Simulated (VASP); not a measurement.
AgBr:

```
Ag Br
1.0
     4.13247    0.00000    0.04224
     0.00000    4.13178    0.00000
    -0.05770    0.00000    5.83937
Ag Br
2 2
Cartesian
  3.0553 3.0988 4.4109
  1.0194 1.0329 1.4707
  0.9889 1.0329 4.3901
  3.0859 3.0988 1.4915
```

| Item | Value |
| --- | --- |
| Program | VASP 6.6.1 |
| Task | relaxation of cell and atoms |
| Functional | PBEsol |
| Potentials or basis | VASP PAW PBE potentials, release 64 (Ag, Br) |
| Cutoff | 500 eV |
| k mesh | 6 × 6 × 4 |
| Occupations | fermi-dirac, width 0.02 eV |
| Spin | no spin polarisation |

At the start: pressure -3.6 GPa; volume 24.93 Å³/atom.

Problem. How do energy, volume and symmetry change on relaxing?

Solution. Over 3 steps the energy falls by 26.4 meV/atom and the volume is 22.82 Å³/atom (-8.4 %); space group Fm-3m (No. 225, to 0.1 Å) before and after.

The path:
```
step  energy change (eV)  largest force (eV/Å)  pressure (GPa)  volume (Å³)
   1              0.0000                0.0011           -3.65        99.71
   2             -0.1051                0.0012           -0.26        91.74
   3             -0.1055                0.0012           -0.01        91.29
```

Final structure:
```yaml
crystal:
  lattice:
    - [4.01273, 0.00000, 0.04092]
    - [0.00000, 4.01218, 0.00000]
    - [-0.05616, 0.00000, 5.66979]
  atoms:
    - { symbol: Ag, position: [0.74982, 0.75000, 0.74995] }
    - { symbol: Ag, position: [0.25018, 0.25000, 0.25005] }
    - { symbol: Br, position: [0.24978, 0.25000, 0.75001] }
    - { symbol: Br, position: [0.75022, 0.75000, 0.24999] }
```

Caveat: the PAW data sets were made with another functional, which shifts forces and pressure a little.

The PBEsol cell relaxation behind this (4 atoms in its input) took 3 min of wall time on one MPI rank of virtual AMD Turin. Launch command: `mpirun -np 1 vasp_std > vasp.out`. The host was shared, so the time is rough.
